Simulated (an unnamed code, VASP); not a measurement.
**Pd4Pt: VASP beside the unnamed code**

```xyz
5
Lattice="2.7564 0.0000 0.0000 -1.3782 2.3871 0.0000 0.0000 0.0000 11.9147" Properties=species:S:1:pos:R:3 pbc="T T T"
Pd    0.0000    0.0000    1.2970
Pd    0.0000    0.0000   10.6177
Pd    0.0000    1.5914    8.3002
Pd    1.3782    0.7957    3.6145
Pt    0.0000    0.0000    5.9574
```

Alike in both runs: functional PBE; k mesh 12 × 12 × 4; occupations gaussian, width 0.1 eV; no spin polarisation.

The unnamed code relaxed the structure, and its values are those at the end. VASP's run is a single point on that final structure, the one shown.

|  | VASP | unnamed code |
| --- | --- | --- |
| version | VASP 6.6.1 | unnamed code |
| potentials or method | VASP PAW PBE potentials, release 64 (Pd, Pt) | scalar-relativistic, plane waves, PAW |
| plane-wave cutoff (eV) | 520 | 420 |
| valence electrons in the cell | 50 | 90 |

The unnamed code gave:

* gap on the k mesh at the Fermi level (eV): none
* pressure (GPa): 0.0

Which values does VASP return?

gap on the k mesh at the Fermi level (eV): none; pressure (GPa): -0.3.

A gap of «none» marks a metal or a gap that the smearing closes. VASP's potentials hold 50 valence electrons a cell and the unnamed code's 90, so a difference there can come from the potentials and not from the codes.

Spin-orbit coupling is off throughout.

Run times:

- unnamed code: 35 s of wall time on 1 thread of an Intel Xeon Platinum 8488C (Sapphire Rapids), started by `dft run input.yaml --threads 1 --pin off --max-ram 2560MiB --backend cpu --events-out ev --progress --plain --runs-dir out`.

Each time is that of a single run on a shared host, so it is rough. The unnamed code's time covers its whole relaxation, of 4 steps. The unnamed code was a development build. These times show the scale of the cost.
